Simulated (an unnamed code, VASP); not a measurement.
RuC2 in VASP and in the unnamed code

```xyz
9
Lattice="5.7560 0.0000 0.0000 -2.8780 4.9849 0.0000 0.0000 0.0000 6.7445" Properties=species:S:1:pos:R:3 pbc="T T T"
Ru    2.8784    0.0000    2.2482
Ru   -1.4392    2.4928    4.4963
Ru    1.4388    2.4921    0.0000
C     1.8873    1.0890    1.1241
C     3.8693    1.0899    3.3722
C     2.8775    2.8060    5.6204
C    -0.0006    2.1789    5.6205
C    -0.9907    3.8959    3.3723
C     0.9913    3.8949    1.1241
```

Alike in both runs: functional PBE; k mesh 6 × 6 × 4; occupations gaussian, width 0.1 eV; no spin polarisation.

The unnamed code relaxed the structure, and its values are those at the end. VASP's run is a single point on that final structure, the one shown.

```csv
,VASP,unnamed code
version,VASP 6.6.1,unnamed code
potentials or method,"VASP PAW PBE potentials, release 64 (Ru_pv, C)","scalar-relativistic, plane waves, PAW"
plane-wave cutoff (eV),520,420
valence electrons in the cell,66,72
```

|  | VASP | unnamed code | unnamed code less VASP |
| --- | --- | --- | --- |
| gap on the k mesh at the Fermi level (eV) | none | none | - |
| pressure (GPa) | -0.1 | 0.0 | +0.02 |

A gap of «none» marks a metal or a gap that the smearing closes. The functional is the same, so the differences come from potentials, cutoffs and numerics. VASP's potentials hold 66 valence electrons a cell and the unnamed code's 72, so a difference there can come from the potentials and not from the codes.

How long it took:

|  | VASP | unnamed code |
| --- | --- | --- |
| wall time | not given | 288 s |
| run on | 1 core | 1 thread |
| processor | AMD EPYC 7R13 (Zen 3) | Arm Neoverse V2 |
| launch command | `mpirun -np 1 vasp_std > vasp.out` | `dft run input.yaml --threads 1 --pin off --max-ram 2560MiB --backend cpu --events-out ev --progress --plain --runs-dir out` |

Each run was timed once on a host shared with other jobs, which can slow it. The unnamed code's time covers its whole relaxation, of 19 steps. The unnamed code was a development build.
